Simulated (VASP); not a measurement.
Set up this calculation in VASP 6.6.1, as the native input.

```yaml
Task: single point
Functional: PBE
Potentials_or_basis: VASP PAW PBE potentials, release 64 (I)
Cutoff: 500 eV
k_mesh: 8 × 8 × 8
Occupations: fermi-dirac, width 0.0612256 eV
Spin: no spin polarisation
Dipole_correction: no
Further_INCAR_settings: ALGO = Normal; EDIFF = 1e-06; NBANDS = 14
```

The structure of I lies in POSCAR:

```
I
1.0
    0.0000000000      3.8741682211      3.8741682211
    3.8741682211      0.0000000000      3.8741682211
    3.8741682211      3.8741682211      0.0000000000
I
2
Direct
    0.0000000000      0.0000000000      0.0000000000
    0.2500000000      0.2500000000      0.2500000000
```

The input as run:

INCAR

```
  ALGO = Normal
  EDIFF = 1E-6
  ENCUT = 500
  GGA = PE
  GGA_COMPAT = F
  ISIF = 2
  ISMEAR = -1
  LASPH = T
  LCHARG = F
  LREAL = F
  LWAVE = F
  NBANDS = 14
  NELM = 120
  PREC = Accurate
  SIGMA = 0.06122561905347299
```

KPOINTS

```
k-points
0
Gamma
  8 8 8
```

Potentials or basis: VASP PAW PBE potentials, release 64 (I).

Launch:

```sh
$ cat potpaw_PBE.64/I/POTCAR > POTCAR
$ mpirun -np 1 vasp_std > vasp.out
```

It gave:

The pressure is 0.5 GPa and the band gap on the k mesh is zero (bands 7 and 8 overlap by 1.27 eV).

Caveat: spin-orbit coupling is left out, which moves the levels of the heavy elements.

Run time: 32 s on 1 thread of Intel Xeon 8481C, on a shared host, peak memory 0.25 GiB.
